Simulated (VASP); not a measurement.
Here is a VASP 6.6.1 calculation.

Contents of INCAR:

```
SYSTEM = Hf8O15
  ALGO = Normal
  EDIFF = 1E-6
  ENCUT = 520
  GGA_COMPAT = .FALSE.
  ISIF = 2
  ISMEAR = -1
  LASPH = .TRUE.
  LCHARG = .FALSE.
  LREAL = .FALSE.
  LWAVE = .FALSE.
  NBANDS = 102
  NELM = 120
  PREC = Accurate
  SIGMA = 0.01
```

The input KPOINTS:

```
Automatic mesh
0
Gamma
  1 1 1
  0.25 0.25 0.25
```

File POSCAR:

```
Hf8O15
1.0
   -0.8929106200      5.2124939800      5.2775973300
    4.2687115500      0.0000000000      5.2725637200
    5.1616221700      5.2124939800     -0.0050336100
Hf O
8 15
Direct
    0.4290653900      0.2594916500      0.0210684800
    0.9547073200      0.7593703700      0.5066751100
    0.0027171700      0.7791283000      0.9450246600
    0.5082204500      0.2662599700      0.4668763500
    0.0573639300      0.2303583600      0.4859315000
    0.5520735800      0.7494701800      0.9642749100
    0.4924361300      0.7085812700      0.5912788000
    0.9678153700      0.2314775800      0.0557313700
    0.1490672900      0.8336418200      0.6055006400
    0.6257931300      0.4752583400      0.2075109100
    0.0964477800      0.4165435500      0.1363245800
    0.6100335900      0.9128329200      0.6352914100
    0.3333796400      0.6677015000      0.9204323000
    0.8746221500      0.1335828000      0.4082712700
    0.4064251000      0.0829109200      0.3600370800
    0.9028675000      0.5879877300      0.8444845500
    0.2935183700      0.0368510400      0.0417316100
    0.8083894900      0.5382715200      0.5097169800
    0.0393384300      0.1285847400      0.7977758800
    0.2062188800      0.4698426200      0.4492303300
    0.6882887700      0.9662487800      0.9631536500
    0.4647494600      0.3800411900      0.6965274800
    0.9304388100      0.8992130000      0.1936440400
```

Potentials or basis: VASP PAW LDA potentials, release 64 (Hf_pv, O).

Run with:

```bash
$ cat potpaw_LDA.64/Hf_pv/POTCAR potpaw_LDA.64/O/POTCAR > POTCAR
$ mpirun -np 1 vasp_std > vasp.out
```

Estimate the pressure.

-12.7 GPa.

Predict the largest force.

0.537 eV/Å.

Estimate the band gap on the k mesh.

0.73 eV.

Stress tensor (GPa, compression positive):
```
-12.56   1.15  -1.19
  1.15 -12.12  -0.16
 -1.19  -0.16 -13.33
```

Caveat: the k points lie up to 0.55 Å⁻¹ apart; spin-orbit coupling is left out, which moves the levels of the heavy elements.

Run time: the LDA single point behind this (23 atoms in its input) took 97 s of wall time on one MPI rank of Intel Xeon 8481C. The host was shared, so the time is rough.
